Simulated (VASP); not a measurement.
# B18N18O (a cell with a defect) in VASP: single point with PBE

Aim: the single point of B18N18O (a cell with a defect) with PBE.

All numbers are computed with VASP 6.6.1; they aren't measurements. Logs are shortened: lines on timing, memory, paths and dates and some standing lists are left out, and cuts for length are marked.

## Step 1: The cell of the first run

The cell holds a defect, 37 atoms: a = 7.465 Å, b = 7.465 Å, c = 6.495 Å, α = 90.00°, β = 90.00°, γ = 120.00°.

## Step 2: Single point, PBE

The input, INCAR:

```
ALGO = Normal ; EDIFF = 1E-6
ENCUT = 520 ; GGA = PE
GGA_COMPAT = F ; ISIF = 2
ISMEAR = -1 ; LASPH = T
LCHARG = F ; LREAL = Auto
LWAVE = F ; NBANDS = 99
NELM = 120 ; PREC = Accurate
SIGMA = 0.01
```

The input, KPOINTS:

```
k-points
0
Gamma
  1 1 1
```

The input, POSCAR:

```
B18N18O
1.0
    7.4650312800      0.0000000000      0.0000000000
   -3.7325156400      6.4649067300      0.0000000000
    0.0000000000      0.0000000000      6.4954828800
B N O
18 18 1
Direct
    0.0945713816      0.2241237284      0.2446954336
    0.2234114140      0.0952575228      0.7515595207
    0.0962982759      0.5571798868      0.2250086756
    0.2231898444      0.4303197426      0.7544001101
    0.1005309364      0.8932189189      0.2232608455
    0.2226676328      0.7638105554      0.7534242012
    0.4295837170      0.2238958829      0.2421348850
    0.5564621116      0.0970230548      0.7717155279
    0.4293395842      0.5588982411      0.2448313743
    0.5582236855      0.4300649825      0.7514231182
    0.4300672010      0.8904003167      0.2430387439
    0.5520984513      0.7609206452      0.7733409652
    0.7630774998      0.2234019856      0.2429206618
    0.8925838035      0.1014173951      0.7734199432
    0.7602586874      0.5529358967      0.2232751632
    0.8896850909      0.4308274065      0.7533624659
    0.7633924211      0.8900807452      0.2855875436
    0.8893586034      0.7641264146      0.7098865604
    0.1122480401      0.2076214021      0.7565220463
    0.2068923131      0.1129481105      0.2399769238
    0.1124775343      0.5410172406      0.7486516537
    0.2068817034      0.4465951514      0.2364837270
    0.1145612552      0.8752676932      0.7377012746
    0.2079704419      0.7800245557      0.2211170480
    0.4458901171      0.2075944876      0.7600080073
    0.5402982513      0.1131805965      0.2478254550
    0.4458921539      0.5412633385      0.7563539295
    0.5405400882      0.4465987091      0.2400765315
    0.4447545156      0.8741598659      0.7757657272
    0.5382336024      0.7789303404      0.2583487681
    0.7793200263      0.2087397477      0.7757264692
    0.8745345377      0.1152230080      0.2581106025
    0.7782137515      0.5389118738      0.7375248443
    0.8734479783      0.4455004721      0.2210058939
    0.7789013077      0.8746143195      0.7816518177
    0.8738541448      0.7796129489      0.2148968792
    0.8261657193      0.8275857988      0.4990836032
```

Potentials or basis: VASP PAW PBE potentials, release 64 (B, N, O).

The run is started by

```
$ cat potpaw_PBE.64/B/POTCAR potpaw_PBE.64/N/POTCAR potpaw_PBE.64/O/POTCAR > POTCAR
$ mpirun -np 1 vasp_gam > vasp.out
```

OUTCAR:

```text
EDIFF = 1E-6
   ENCUT = 520
   GGA = PE
   ISIF = 2
   ISMEAR = -1
   LASPH = T
   LREAL = Auto
   NELM = 120
   PREC = Accurate

 ion  position               nearest neighbor table
   1  0.095  0.224  0.245-  32 1.43  22 1.44  20 1.45
   2  0.223  0.095  0.752-  23 1.43  25 1.44  19 1.45
   3  0.096  0.557  0.225-  22 1.43  24 1.44  34 1.44
   4  0.223  0.430  0.754-  21 1.43  19 1.44  27 1.44
   5  0.101  0.893  0.223-  20 1.42  24 1.43  36 1.47
   6  0.223  0.764  0.753-  23 1.42  21 1.44  29 1.44
[... 8 lines left out ...]
  15  0.760  0.553  0.223-  28 1.42  34 1.43  36 1.47
  16  0.890  0.431  0.753-  33 1.42  21 1.44  31 1.44
  17  0.763  0.890  0.286-  30 1.47  32 1.47  36 1.50  37 1.61
  18  0.889  0.764  0.710-  33 1.47  23 1.47  35 1.50  37 1.60
  19  0.112  0.208  0.757-  14 1.42   4 1.44   2 1.45
  20  0.207  0.113  0.240-   5 1.42   7 1.44   1 1.45
  21  0.112  0.541  0.749-   4 1.43  16 1.44   6 1.44
  22  0.207  0.447  0.236-   3 1.43   9 1.44   1 1.44
  23  0.115  0.875  0.738-   6 1.42   2 1.43  18 1.47
  24  0.208  0.780  0.221-   5 1.43   3 1.44  11 1.44
[... 10 lines left out ...]
  35  0.779  0.875  0.782-  14 1.47  12 1.47  18 1.50
  36  0.874  0.780  0.215-   5 1.47  15 1.47  17 1.50
  37  0.826  0.828  0.499-  18 1.60  17 1.61

  LATTYP: Found a hexagonal cell.
 ALAT       =     7.4650312800
 C/A-ratio  =     0.8701213212

  Lattice vectors:

 A1 = (   7.4650312800,   0.0000000000,   0.0000000000)
 A2 = (  -3.7325156400,   6.4649067300,   0.0000000000)
 A3 = (   0.0000000000,   0.0000000000,   6.4954828800)

Analysis of symmetry for initial positions (statically):
=====================================================================
 Subroutine PRICEL returns:
 Original cell was already a primitive cell.

 Routine SETGRP: Setting up the symmetry group for a
 hexagonal supercell.

 Subroutine GETGRP returns: Found  1 space group operations
 (whereof  1 operations were pure point group operations)
 out of a pool of 24 trial point group operations.

The static configuration has the point symmetry C_1 .

Analysis of symmetry for dynamics (positions and initial velocities):
=====================================================================
 Subroutine PRICEL returns:
 Original cell was already a primitive cell.

 Routine SETGRP: Setting up the symmetry group for a
 hexagonal supercell.

[... 150 lines left out ...]
   EDIFF  = 0.1E-05   stopping-criterion for ELM
   LREAL  =      T    real-space projection
   EDIFFG = 0.1E-04   stopping-criterion for IOM
   NSW    =      0    number of steps for IOM
   IBRION =     -1    ionic relax: 0-MD 1-quasi-New 2-CG
   NFREE  =      0    steps in history (QN), initial steepest desc. (CG)
   ISIF   =      2    stress and relaxation
   ISYM   =      2    0-nonsym 1-usesym 2-fastsym
   POTIM  = 0.5000    time-step for ionic-motion
   TEBEG  =    0.0;   TEEND  =   0.0 temperature during run
   PSTRESS=    0.0 pullay stress
   NELECT =     150.0000    total number of electrons
   NUPDOWN=      -1.0000    fix difference up-down
   EMIN   =  10.00;   EMAX   =-10.00  energy-range for DOS
   EFERMI =   0.00;   METHOD = LEGACY
   ISMEAR =    -1;   SIGMA  =   0.01  broadening in eV -4-tet -1-fermi 0-gaus
   EFERMI_NEDOS =   21; number of points for ismear=-14 and -15
   IALGO  =     38    algorithm
   IMIX   =      4    mixing-type and parameters
     AMIX     =   0.40;   BMIX     =  1.00
     AMIX_MAG =   1.60;   BMIX_MAG =  1.00
  volume/ion in A,a.u.               =       8.47        57.17
  Fermi-wavevector in a.u.,A,eV,Ry     =   1.280472  2.419742 22.308234  1.639609
  Thomas-Fermi vector in A             =   2.412898
   LORBIT       =      0    0 simple, 1 ext, 2 COOP (PROOUT), +10 PAW based schemes
   GGA     = PE    functional components
   LHFCALC =     F    Hartree Fock is set to
   AEXX    =    0.0000 exact exchange contribution
   IVDW    =     0    specifies the selected vdW correction
   LEPSILON=     F    determine dielectric tensor
   LRPA    =     F    only Hartree local field effects (RPA)
 non-spin polarized calculation
  energy-cutoff  :      520.00
  volume of cell :      313.48
 maximum number of plane-waves:      4207
 NGX is ok and might be reduce to    54

 number of electron     150.0000005 magnetization

 Free energy of the ion-electron system (eV)
  ---------------------------------------------------
  ext. energy  EPLUGINS =         0.00000000
  ---------------------------------------------------
  free energy    TOTEN  =      -316.39908383 eV

  energy without entropy =     -316.39908383  energy(sigma->0) =     -316.39908383

 E-fermi :   3.2896     XC(G=0): -10.4021

 val. band max:        2.9775634997   @ k =   0.0000   0.0000   0.0000
 cond. band min:       4.4740580806   @ k =   0.0000   0.0000   0.0000
 fundamental gap:      1.4964945809
 Fermi energy:         3.2895951116

 k-point     1 :       0.0000    0.0000    0.0000
  band No.  band energies     occupation
      1     -16.9201      2.00000
      2     -14.8841      2.00000
      3     -14.8205      2.00000
      4     -13.3984      2.00000
      5     -13.1359      2.00000
      6     -13.1341      2.00000
[... 79 lines left out ...]
     86       9.8328      0.00000
     87      10.1107      0.00000
 [bands above 87 left out]

------------------------ aborting loop because EDIFF is reached ----------------------------------------

  FORCE on cell =-STRESS in cart. coord.  units (eV):
  Direction    XX          YY          ZZ          XY          YZ          ZX
  --------------------------------------------------------------------------------------
  -------------------------------------------------------------------------------------
  Total       22.3203212     22.7860422     13.6884173      0.4144694      0.3832846     -0.6612273
  in kB      114.0789943    116.4592908     69.9613982      2.1183501      1.9589650     -3.3795277
  external PRESSURE =     100.1665611 kB  Pullay stress =       0.0000000 kB

 VOLUME and BASIS-vectors are now :
 -----------------------------------------------------------------------------
  energy-cutoff  :      520.00
  volume of cell :      313.48
      direct lattice vectors                 reciprocal lattice vectors
     7.465031280  0.000000000  0.000000000     0.133957912  0.077340636  0.000000000
    -3.732515640  6.464906730  0.000000000     0.000000000  0.154681273  0.000000000
     0.000000000  0.000000000  6.495482880     0.000000000  0.000000000  0.153953142

 POSITION                                       TOTAL-FORCE (eV/Angst)
 -----------------------------------------------------------------------------------
     -0.13057      1.44894      1.58941         0.003367     -0.000758      0.000287
      1.31222      0.61583      4.88174        -0.001563      0.001431     -0.000626
     -1.36081      3.60212      1.46154        -0.004733     -0.001108     -0.004557
      0.05994      2.78198      4.90019        -0.001499      0.000913     -0.002125
     -2.58349      5.77458      1.45019         0.002492      0.002650     -0.004729
     -1.18871      4.93796      4.89385        -0.002207     -0.003755     -0.000596
[... 29 lines left out ...]
      3.61343      5.04013      1.39586         0.001951     -0.000816     -0.016283
      3.07838      5.35027      3.24179        -0.005814     -0.004179      0.002400
 -----------------------------------------------------------------------------------
    total drift:                               -0.001459     -0.002023      0.000933

  FREE ENERGIE OF THE ION-ELECTRON SYSTEM (eV)
  ---------------------------------------------------
  free  energy   TOTEN  =      -316.3990838291 eV

  energy  without entropy=     -316.3990838291  energy(sigma->0) =     -316.39908383
```

Wall time 63 s (1 thread of Intel Xeon 8481C, shared host); peak memory 0.36 GiB.

What came out:

- Free energy: -316.3991 eV
- Pressure: 10.0 GPa
- Largest force: 0.017 eV/Å
- Band gap on the k mesh: 1.50 eV

Forces in eV/Å, atoms in the order of the input:
```
B    0.003 -0.001  0.000
B   -0.002  0.001 -0.001
B   -0.005 -0.001 -0.005
B   -0.001  0.001 -0.002
B    0.002  0.003 -0.005
B   -0.002 -0.004 -0.001
B    0.000  0.002  0.000
B   -0.001 -0.001  0.004
B    0.004 -0.001  0.000
B   -0.002  0.003  0.000
B    0.001  0.002  0.000
B   -0.006 -0.005  0.006
B   -0.002  0.000 -0.001
B    0.002  0.007  0.006
B   -0.002 -0.001 -0.004
B    0.003  0.003  0.000
B    0.000  0.003  0.004
B    0.016 -0.006 -0.002
N    0.001 -0.004  0.000
N   -0.003  0.000  0.001
N    0.000  0.000  0.001
N    0.000 -0.001  0.001
N    0.003  0.001 -0.001
N   -0.001 -0.003 -0.003
N    0.001  0.000  0.000
N    0.000  0.000  0.000
N    0.004  0.001  0.002
N   -0.002  0.000  0.000
N    0.003  0.005  0.002
N   -0.002  0.001  0.000
N   -0.001 -0.004  0.002
N   -0.001  0.000  0.004
N   -0.001 -0.002  0.000
N    0.004  0.002 -0.002
N   -0.011  0.004  0.004
N    0.002 -0.001 -0.016
O   -0.006 -0.004  0.002
```

Caveat: the k points lie up to 0.97 Å⁻¹ apart, too coarse for converged energies, forces and pressures.
